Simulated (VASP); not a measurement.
# Co2O (Pnnm) in VASP: notebook

Co2O is run at these levels: r2SCAN; tasks: single point.

All numbers are computed with VASP 6.6.1; they aren't measurements. Logs are shortened: lines on timing, memory, paths and dates and some standing lists are left out, and cuts for length are marked.

### Step 1. The cell of the first run

It takes space group Pnnm (No. 58, orthorhombic). Conventional cell: a = 4.272 Å, b = 4.529 Å, c = 2.806 Å, α = 90.00°, β = 90.00°, γ = 90.00°. Co (site symmetry m) has 3 O at 1.85 to 1.91 Å within 2.5 Å. O (site symmetry 2/m) has 6 Co at 1.85 to 1.91 Å within 2.5 Å.

### Step 2. Single point, r2SCAN

POSCAR reads:

```
Co2O
1.0
    2.8058730000      0.0000000000      0.0000000000
    0.0000000000      4.5287290000      0.0000000000
    0.0000000000      0.0000000000      4.2717900000
Co O
4 2
Direct
    0.0000000000      0.3250000000      0.2610000000
    0.5000000000      0.1750000000      0.7610000000
    0.0000000000      0.6750000000      0.7390000000
    0.5000000000      0.8250000000      0.2390000000
    0.0000000000      0.0000000000      0.0000000000
    0.5000000000      0.5000000000      0.5000000000
```

INCAR.step1 reads:

```
SYSTEM = Co2O
  ALGO = Normal
  EDIFF = 1E-4
  ENCUT = 520
  GGA = PE
  ISMEAR = -1
  LASPH = .True.
  LCHARG = .False.
  LREAL = .False.
  LWAVE = .True.
  NBANDS = 33
  NELM = 80
  PREC = Accurate
  SIGMA = 0.1
```

INCAR.step2 reads:

```
SYSTEM = Co2O
  ALGO = Normal
  EDIFF = 1E-6
  ENCUT = 520
  ISIF = 2
  ISMEAR = -1
  ISTART = 1
  LASPH = .True.
  LCHARG = .True.
  LELF = .True.
  LMIXTAU = .True.
  LREAL = .False.
  LVHAR = .True.
  LWAVE = .False.
  METAGGA = R2SCAN
  NBANDS = 33
  NELM = 80
  PREC = Accurate
  SIGMA = 0.1
```

KPOINTS reads:

```
k-points
0
Gamma
  6 4 4
  0 0 0
```

Potentials or basis: VASP PAW PBE potentials, release 64 (Co, O).

Run with:

```console
$ cat potpaw_PBE.64/Co/POTCAR potpaw_PBE.64/O/POTCAR > POTCAR
$ cp INCAR.step1 INCAR
$ mpirun -np 1 vasp_std > vasp.out
$ cp INCAR.step2 INCAR
$ mpirun -np 1 vasp_std > vasp.out
```

OUTCAR:

```text
SYSTEM = Co2O
   EDIFF = 1E-6
   ENCUT = 520
   ISIF = 2
   ISMEAR = -1
   ISTART = 1
   LASPH = .True.
   LREAL = .False.
   METAGGA = R2SCAN
   NELM = 80
   PREC = Accurate

 ion  position               nearest neighbor table
   1  0.000  0.325  0.261-   5 1.85   6 1.91   6 1.91   3 2.58   2 2.64   2 2.64   2 2.64   2 2.64
                             4 2.67   4 2.67   4 2.67   4 2.67   3 2.74
   2  0.500  0.175  0.761-   6 1.85   5 1.91   5 1.91   4 2.58   1 2.64   1 2.64   1 2.64   1 2.64
                             3 2.67   3 2.67   3 2.67   3 2.67   4 2.74
   3  0.000  0.675  0.739-   5 1.85   6 1.91   6 1.91   1 2.58   4 2.64   4 2.64   4 2.64   4 2.64
                             2 2.67   2 2.67   2 2.67   2 2.67   1 2.74
   4  0.500  0.825  0.239-   6 1.85   5 1.91   5 1.91   2 2.58   3 2.64   3 2.64   3 2.64   3 2.64
                             1 2.67   1 2.67   1 2.67   1 2.67   2 2.74
   5  0.000  0.000  0.000-   1 1.85   3 1.85   2 1.91   4 1.91   2 1.91   4 1.91
   6  0.500  0.500  0.500-   2 1.85   4 1.85   3 1.91   1 1.91   1 1.91   3 1.91

  LATTYP: Found a simple orthorhombic cell.
 ALAT       =     2.8058730000
 B/A-ratio  =     1.5224459553
 C/A-ratio  =     1.6140178119

  Lattice vectors:

 A1 = (  -2.8058730000,   0.0000000000,   0.0000000000)
 A2 = (   0.0000000000,   0.0000000000,   4.2717900000)
 A3 = (   0.0000000000,   4.5287290000,   0.0000000000)

Analysis of symmetry for initial positions (statically):
=====================================================================
 Subroutine PRICEL returns:
 Original cell was already a primitive cell.

 Routine SETGRP: Setting up the symmetry group for a
 simple orthorhombic supercell.

 Subroutine GETGRP returns: Found  8 space group operations
 (whereof  4 operations were pure point group operations)
 out of a pool of  8 trial point group operations.

The static configuration has the point symmetry C_2h.
 The point group associated with its full space group is D_2h.

Analysis of symmetry for dynamics (positions and initial velocities):
=====================================================================
 Subroutine PRICEL returns:
 Original cell was already a primitive cell.

 Routine SETGRP: Setting up the symmetry group for a
 simple orthorhombic supercell.

 Subroutine GETGRP returns: Found  8 space group operations
 (whereof  4 operations were pure point group operations)
 out of a pool of  8 trial point group operations.

The dynamic configuration has the point symmetry C_2h.
 The point group associated with its full space group is D_2h.

 Subroutine INISYM returns: Found  8 space group operations
 (whereof  4 operations are pure point group operations),
 and found     1 'primitive' translations
[... 103 lines left out ...]
   EDIFF  = 0.1E-05   stopping-criterion for ELM
   LREAL  =      F    real-space projection
   EDIFFG = 0.1E-04   stopping-criterion for IOM
   NSW    =      0    number of steps for IOM
   IBRION =     -1    ionic relax: 0-MD 1-quasi-New 2-CG
   NFREE  =      0    steps in history (QN), initial steepest desc. (CG)
   ISIF   =      2    stress and relaxation
   ISYM   =      2    0-nonsym 1-usesym 2-fastsym
   POTIM  = 0.5000    time-step for ionic-motion
   TEBEG  =    0.0;   TEEND  =   0.0 temperature during run
   PSTRESS=    0.0 pullay stress
   NELECT =      48.0000    total number of electrons
   NUPDOWN=      -1.0000    fix difference up-down
   EMIN   =  10.00;   EMAX   =-10.00  energy-range for DOS
   EFERMI =   0.00;   METHOD = LEGACY
   ISMEAR =    -1;   SIGMA  =   0.10  broadening in eV -4-tet -1-fermi 0-gaus
   EFERMI_NEDOS =   21; number of points for ismear=-14 and -15
   IALGO  =     38    algorithm
   IMIX   =      4    mixing-type and parameters
     AMIX     =   0.40;   BMIX     =  1.00
     AMIX_MAG =   1.60;   BMIX_MAG =  1.00
  volume/ion in A,a.u.               =       9.05        61.05
  Fermi-wavevector in a.u.,A,eV,Ry     =   1.571341  2.969404 33.594324  2.469113
  Thomas-Fermi vector in A             =   2.672940
   LORBIT       =      0    0 simple, 1 ext, 2 COOP (PROOUT), +10 PAW based schemes
   METAGGA = R2SCAN    functional components
   LHFCALC =     F    Hartree Fock is set to
   AEXX    =    0.0000 exact exchange contribution
   IVDW    =     0    specifies the selected vdW correction
   LEPSILON=     F    determine dielectric tensor
   LRPA    =     F    only Hartree local field effects (RPA)
 non-spin polarized calculation
  energy-cutoff  :      520.00
  volume of cell :       54.28
 maximum number of plane-waves:      1492
 NGX is ok and might be reduce to    24
   NGX = 11   NGY = 17   NGZ = 15

 number of electron      48.0000000 magnetization

 Free energy of the ion-electron system (eV)
  ---------------------------------------------------
  ext. energy  EPLUGINS =         0.00000000
  ---------------------------------------------------
  free energy    TOTEN  =       -63.68767752 eV

  energy without entropy =      -63.45728826  energy(sigma->0) =      -63.57248289

 E-fermi :  10.7833     XC(G=0): -14.3083

 val. band max:       10.7795934893   @ k =   0.3333   0.0000   0.0000
 cond. band min:      10.7946899458   @ k =   0.1667   0.0000   0.0000
 fundamental gap:      0.0150964565
 Fermi energy:        10.7833019462

 k-point     1 :       0.0000    0.0000    0.0000
  band No.  band energies     occupation
      1     -13.6946      2.00000
      2     -12.8963      2.00000
      3       0.6123      2.00000
      4       0.7002      2.00000
      5       1.6966      2.00000
      6       1.9092      2.00000
[... 853 lines left out ...]
     32      16.7657      0.00000
     33      19.0826      0.00000

 [... further k-points ...]
[... 5 lines left out ...]
  --------------------------------------------------------------------------------------
  -------------------------------------------------------------------------------------
  Total        3.2023220      7.7282835      3.9669328      0.0000000      0.0000000      0.0000000
  in kB       94.5194835    228.1074092    117.0876755      0.0000000      0.0000000      0.0000000
  external PRESSURE =     146.5715227 kB  Pullay stress =       0.0000000 kB

 VOLUME and BASIS-vectors are now :
 -----------------------------------------------------------------------------
  energy-cutoff  :      520.00
  volume of cell :       54.28
      direct lattice vectors                 reciprocal lattice vectors
     2.805873000  0.000000000  0.000000000     0.356395318  0.000000000  0.000000000
     0.000000000  4.528729000  0.000000000     0.000000000  0.220812506  0.000000000
     0.000000000  0.000000000  4.271790000     0.000000000  0.000000000  0.234093904

 POSITION                                       TOTAL-FORCE (eV/Angst)
 -----------------------------------------------------------------------------------
      0.00000      1.47184      1.11494         0.000000     -0.132749     -0.460022
      1.40294      0.79253      3.25083        -0.000000      0.132749     -0.460022
      0.00000      3.05689      3.15685         0.000000      0.132749      0.460022
      1.40294      3.73620      1.02096         0.000000     -0.132749      0.460022
      0.00000      0.00000      0.00000         0.000000      0.000000      0.000000
      1.40294      2.26436      2.13590         0.000000      0.000000      0.000000
 -----------------------------------------------------------------------------------
    total drift:                                0.000000      0.000000      0.000000

  FREE ENERGIE OF THE ION-ELECTRON SYSTEM (eV)
  ---------------------------------------------------
  free  energy   TOTEN  =       -63.6876775190 eV

  energy  without entropy=      -63.4572882646  energy(sigma->0) =      -63.57248289
```

Wall time 4.2 min (1 thread of AMD EPYC 9R14 (Zen 4), shared host); peak memory 0.17 GiB.

What came out:

* Free energy: -63.6877 eV
* Pressure: 14.7 GPa
* Largest force: 0.479 eV/Å
* Band gap on the k mesh: zero (band 24 reaches 10.96 eV, above the bottom of band 25 at 10.62 eV)

Forces on the atoms (eV/Å):
```
Co   0.000 -0.133 -0.460
Co   0.000  0.133 -0.460
Co   0.000  0.133  0.460
Co   0.000 -0.133  0.460
O    0.000  0.000  0.000
O    0.000  0.000  0.000
```

Stress tensor (GPa, compression positive):
```
 9.45  0.00  0.00
 0.00 22.81  0.00
 0.00  0.00 11.71
```

Levels at points of the mesh, in eV from the Fermi level:
```
           k point  band 21  band 22  band 23  band 24  band 25  band 26  band 27  band 28
(0.00, 0.00, 0.00)    -0.57    -0.39    -0.39    -0.32     0.16     0.38     0.46     0.46
(0.50, 0.00, 0.00)    -0.50    -0.50    -0.26    -0.26    -0.06    -0.06     0.68     0.68
(0.00, 0.50, 0.00)    -0.92    -0.92    -0.64    -0.64     0.31     0.31     0.87     0.87
(0.50, 0.50, 0.00)    -0.35    -0.35    -0.20    -0.20    -0.16    -0.16     0.52     0.52
(0.00, 0.00, 0.50)    -0.85    -0.85    -0.48    -0.48    -0.07    -0.07     0.80     0.80
(0.50, 0.00, 0.50)    -0.71    -0.71    -0.20    -0.20     0.26     0.26     1.01     1.01
(0.00, 0.50, 0.50)    -0.91    -0.91    -0.74    -0.74     0.31     0.31     0.94     0.94
(0.50, 0.50, 0.50)    -0.59    -0.59    -0.24    -0.24     0.44     0.44     0.54     0.54
```

Caveat: the k points lie up to 0.37 Å⁻¹ apart; the PAW data sets were made with another functional, which shifts forces and pressure a little; the run has no spin polarisation. With open d or f shells a metallic result of r2SCAN can be an artefact of self-interaction; +U or a hybrid may open a gap.

### Step 3. Single point, r2SCAN

POSCAR is that of step 2.

INCAR.step1 reads:

```
PREC = Accurate ; ENCUT = 520
ISMEAR = -1 ; SIGMA = 0.1
LREAL = False ; LASPH = True
NELM = 100 ; NBANDS = 33
GGA = PE ; ALGO = Normal
EDIFF = 1E-4 ; LWAVE = True
LCHARG = False
```

INCAR.step2 reads:

```
PREC = Accurate ; ENCUT = 520
EDIFF = 1E-6 ; ISMEAR = -1
SIGMA = 0.1 ; LREAL = False
LASPH = True ; NELM = 100
ALGO = Normal ; ISIF = 2
LWAVE = False ; LCHARG = False
METAGGA = R2SCAN ; LMIXTAU = True
NBANDS = 33 ; ISTART = 1
```

KPOINTS reads:

```
Automatic mesh
0
Gamma
  6 4 4
  0.5 0.5 0.5
```

Potentials or basis: VASP PAW PBE potentials, release 64 (Co, O).

Run with:

```console
$ cat potpaw_PBE.64/Co/POTCAR potpaw_PBE.64/O/POTCAR > POTCAR
$ cp INCAR.step1 INCAR
$ mpirun -np 1 vasp_std > vasp.out
$ cp INCAR.step2 INCAR
$ mpirun -np 1 vasp_std > vasp.out
```

OUTCAR:

```text
PREC = Accurate
   ENCUT = 520
   EDIFF = 1E-6
   ISMEAR = -1
   LREAL = False
   LASPH = True
   NELM = 100
   ISIF = 2
   METAGGA = R2SCAN
   ISTART = 1

 ion  position               nearest neighbor table
   1  0.000  0.325  0.261-   5 1.85   6 1.91   6 1.91   3 2.58   2 2.64   2 2.64   2 2.64   2 2.64
                             4 2.67   4 2.67   4 2.67   4 2.67   3 2.74
   2  0.500  0.175  0.761-   6 1.85   5 1.91   5 1.91   4 2.58   1 2.64   1 2.64   1 2.64   1 2.64
                             3 2.67   3 2.67   3 2.67   3 2.67   4 2.74
   3  0.000  0.675  0.739-   5 1.85   6 1.91   6 1.91   1 2.58   4 2.64   4 2.64   4 2.64   4 2.64
                             2 2.67   2 2.67   2 2.67   2 2.67   1 2.74
   4  0.500  0.825  0.239-   6 1.85   5 1.91   5 1.91   2 2.58   3 2.64   3 2.64   3 2.64   3 2.64
                             1 2.67   1 2.67   1 2.67   1 2.67   2 2.74
   5  0.000  0.000  0.000-   1 1.85   3 1.85   2 1.91   4 1.91   2 1.91   4 1.91
   6  0.500  0.500  0.500-   2 1.85   4 1.85   3 1.91   1 1.91   1 1.91   3 1.91

  LATTYP: Found a simple orthorhombic cell.
 ALAT       =     2.8058730000
 B/A-ratio  =     1.5224459553
 C/A-ratio  =     1.6140178119

  Lattice vectors:

 A1 = (  -2.8058730000,   0.0000000000,   0.0000000000)
[... 179 lines left out ...]
 Fermi energy:        10.7849154985

 k-point     1 :       0.0833    0.1250    0.1250
  band No.  band energies     occupation
      1     -13.5945      2.00000
      2     -12.9370      2.00000
      3       0.6922      2.00000
      4       0.8623      2.00000
      5       1.5269      2.00000
      6       1.8316      2.00000
[... 421 lines left out ...]
     32      17.8233      0.00000
     33      18.1093      0.00000

------------------------ aborting loop because EDIFF is reached ----------------------------------------

  FORCE on cell =-STRESS in cart. coord.  units (eV):
  Direction    XX          YY          ZZ          XY          YZ          ZX
  --------------------------------------------------------------------------------------
  -------------------------------------------------------------------------------------
  Total        3.1292806      7.7209896      4.0372184      0.0000000      0.0000000      0.0000000
  in kB       92.3635988    227.8921219    119.1622214      0.0000000      0.0000000      0.0000000
  external PRESSURE =     146.4726473 kB  Pullay stress =       0.0000000 kB

 VOLUME and BASIS-vectors are now :
 -----------------------------------------------------------------------------
  energy-cutoff  :      520.00
  volume of cell :       54.28
      direct lattice vectors                 reciprocal lattice vectors
     2.805873000  0.000000000  0.000000000     0.356395318  0.000000000  0.000000000
     0.000000000  4.528729000  0.000000000     0.000000000  0.220812506  0.000000000
     0.000000000  0.000000000  4.271790000     0.000000000  0.000000000  0.234093904

 POSITION                                       TOTAL-FORCE (eV/Angst)
 -----------------------------------------------------------------------------------
      0.00000      1.47184      1.11494         0.000000     -0.154812     -0.489570
      1.40294      0.79253      3.25083        -0.000000      0.154812     -0.489570
      0.00000      3.05689      3.15685         0.000000      0.154812      0.489570
      1.40294      3.73620      1.02096         0.000000     -0.154812      0.489570
      0.00000      0.00000      0.00000         0.000000      0.000000      0.000000
      1.40294      2.26436      2.13590         0.000000      0.000000      0.000000
 -----------------------------------------------------------------------------------
    total drift:                                0.000000      0.000000      0.000000

  FREE ENERGIE OF THE ION-ELECTRON SYSTEM (eV)
  ---------------------------------------------------
  free  energy   TOTEN  =       -63.6871070151 eV

  energy  without entropy=      -63.4540354573  energy(sigma->0) =      -63.57057124
```

It took 1.7 min on 1 thread of AMD EPYC 9R14 (Zen 4), shared host; peak memory 0.15 GiB.

Results:

- Free energy: -63.6871 eV
- Pressure: 14.6 GPa
- Largest force: 0.513 eV/Å
- Band gap on the k mesh: zero (band 24 reaches 10.86 eV, above the bottom of band 25 at 10.79 eV)

Forces in eV/Å, atoms in the order of the input:
```
Co   0.000 -0.155 -0.490
Co   0.000  0.155 -0.490
Co   0.000  0.155  0.490
Co   0.000 -0.155  0.490
O    0.000  0.000  0.000
O    0.000  0.000  0.000
```

Stress tensor (GPa, compression positive):
```
 9.24  0.00  0.00
 0.00 22.79  0.00
 0.00  0.00 11.92
```

Caveat: the k points lie up to 0.37 Å⁻¹ apart; the PAW data sets were made with another functional, which shifts forces and pressure a little; the run has no spin polarisation. Spin polarisation is off, so any magnetic state and its effect on volume and gap are missing.

### Step 4. Single point, r2SCAN

POSCAR is that of step 3.

INCAR.step1 reads:

```
PREC = Accurate ; ENCUT = 520
ISMEAR = -1 ; SIGMA = 0.1
LREAL = F ; LASPH = T
NELM = 100 ; NBANDS = 33
ISYM = 0 ; GGA = PE
ALGO = Normal ; EDIFF = 1E-4
LWAVE = T ; LCHARG = F
```

INCAR.step2 reads:

```
PREC = Accurate ; ENCUT = 520
EDIFF = 1E-7 ; ISMEAR = -1
SIGMA = 0.1 ; LREAL = F
LASPH = T ; NELM = 100
ALGO = Normal ; ISIF = 2
LWAVE = F ; LCHARG = F
METAGGA = R2SCAN ; LMIXTAU = T
NBANDS = 33 ; ISYM = 0
ISTART = 1
```

KPOINTS reads:

```
regular mesh
0
Gamma
  6 4 4
```

Run with:

```console
$ cat potpaw_PBE.64/Co/POTCAR potpaw_PBE.64/O/POTCAR > POTCAR
$ cp INCAR.step1 INCAR
$ mpirun -np 1 vasp_std > vasp.out
$ cp INCAR.step2 INCAR
$ mpirun -np 1 vasp_std > vasp.out
```

It took 7 min on 1 thread of AMD EPYC 9R14 (Zen 4), shared host; peak memory 0.18 GiB.

It converged, with:

* Free energy: -63.6877 eV
* Pressure: 14.7 GPa
* Largest force: 0.479 eV/Å
* Band gap on the k mesh: zero (band 24 reaches 10.96 eV, above the bottom of band 25 at 10.62 eV)

Forces on the atoms (eV/Å):
```
Co   0.000 -0.133 -0.460
Co   0.000  0.133 -0.460
Co   0.000  0.133  0.460
Co   0.000 -0.133  0.460
O    0.000  0.000  0.000
O    0.000  0.000  0.000
```

Stress tensor (GPa, compression positive):
```
 9.47  0.00  0.00
 0.00 22.83  0.00
 0.00  0.00 11.73
```

Levels at points of the mesh, in eV from the Fermi level:
```tsv
k point	band 20	band 21	band 22	band 23	band 24	band 25	band 26	band 27	band 28	band 29
(0.00, 0.00, 0.00)	-0.82	-0.57	-0.39	-0.39	-0.32	0.16	0.38	0.46	0.46	0.89
(0.50, 0.00, 0.00)	-1.09	-0.50	-0.50	-0.26	-0.26	-0.06	-0.06	0.68	0.68	4.20
(0.00, 0.50, 0.00)	-1.44	-0.92	-0.92	-0.64	-0.64	0.31	0.31	0.87	0.87	1.85
(0.50, 0.50, 0.00)	-0.64	-0.35	-0.35	-0.20	-0.20	-0.16	-0.16	0.52	0.52	3.90
(0.00, 0.00, 0.50)	-1.18	-0.85	-0.85	-0.48	-0.48	-0.07	-0.07	0.80	0.80	1.78
(0.50, 0.00, 0.50)	-0.92	-0.71	-0.71	-0.20	-0.20	0.26	0.26	1.01	1.01	3.50
(0.00, 0.50, 0.50)	-1.06	-0.91	-0.91	-0.74	-0.74	0.31	0.31	0.94	0.94	3.31
(0.50, 0.50, 0.50)	-0.95	-0.59	-0.59	-0.24	-0.24	0.44	0.44	0.54	0.54	4.22
```

Caveat: the k points lie up to 0.37 Å⁻¹ apart; the PAW data sets were made with another functional, which shifts forces and pressure a little; the run has no spin polarisation.
